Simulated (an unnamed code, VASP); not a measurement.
## Two plane-wave programs on Mo2N

```
Mo N
1.0
     2.99300    0.00000    0.00000
    -1.49650    2.59201    0.00000
     0.00000    0.00000   30.00000
Mo N
2 1
Direct
  0.33333 0.66667 0.54375
  0.66667 0.33333 0.45625
  0.00000 0.00000 0.50000
```

Alike in both runs: task single point; functional PBE; dispersion D3(BJ); k mesh 18 × 18 × 1; occupations gaussian, width 0.1 eV; no spin polarisation.

|  | VASP | unnamed code |
| --- | --- | --- |
| version | VASP 6.6.1 | unnamed code |
| potentials or method | VASP PAW PBE potentials, release 64 (Mo_sv, N), cutoff 520 eV | scalar-relativistic, plane waves, PAW |
| valence electrons in the cell | 33 | 33 |

The unnamed code gave:

| Quantity | Value |
| --- | --- |
| gap on the k mesh at the Fermi level (eV) | none |
| rms of the force components (eV/Å) | 0.595 |

**Question.** Which values does VASP return?

**Answer.** gap on the k mesh at the Fermi level (eV): none; rms of the force components (eV/Å): 0.579.

Atom by atom the forces differ by 0.016 eV/Å (rms over components). A gap of «none» marks a metal or a gap that the smearing closes.

Run times:

- unnamed code: 6.4 s of wall time on 2 threads of an Arm Neoverse V2, started by `dft run input.yaml --threads 2 --pin off --max-ram 6144MiB --backend cpu --events-out ev --progress --plain --runs-dir out`.

Each time is that of a single run on a shared host, so it is rough. A time includes anything else that the run computed. The unnamed code was a development build. These times show the scale of the cost.
